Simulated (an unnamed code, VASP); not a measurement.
Two plane-wave programs on NbP

```
Nb P
1.0
    -1.66918    1.66918    5.73202
     1.66918   -1.66918    5.73202
     1.66918    1.66918   -5.73202
Nb P
2 2
Cartesian
  0.0000 0.0000 8.5960
  1.6692 0.0000 5.7300
  0.0000 0.0000 3.8153
  1.6692 0.0000 0.9493
```

Alike in both runs: task single point; functional PBE; k mesh 10 × 10 × 10; occupations fermi-dirac, width 0.02 eV; no spin polarisation.

```csv
,VASP,unnamed code
version,VASP 6.6.1,unnamed code
potentials or method,"VASP PAW PBE potentials, release 64 (Nb_sv, P)","plane waves, PAW"
plane-wave cutoff (eV),520,420
valence electrons in the cell,36,36
```

|  | VASP | unnamed code | unnamed code less VASP |
| --- | --- | --- | --- |
| pressure (GPa) | 0.1 | 0.5 | +0.40 |
| traceless stress, the component that is largest in VASP (GPa) | -0.43 | -0.45 | -0.023 |
| rms of the force components (eV/Å) | 0.009 | 0.010 | +0.0008 |

Atom by atom the forces differ by 0.001 eV/Å (rms over components).

Run times:

- unnamed code: 4.5 s of wall time on 2 threads of an Intel Xeon 6975P-C (Granite Rapids), started by `dft run input.yaml --threads 2 --pin off --max-ram 3686MiB --backend cpu --events-out ev --progress --plain --runs-dir out`.

Each run was timed once on a host shared with other jobs, which can slow it. A time includes anything else that the run computed. The unnamed code was a development build.
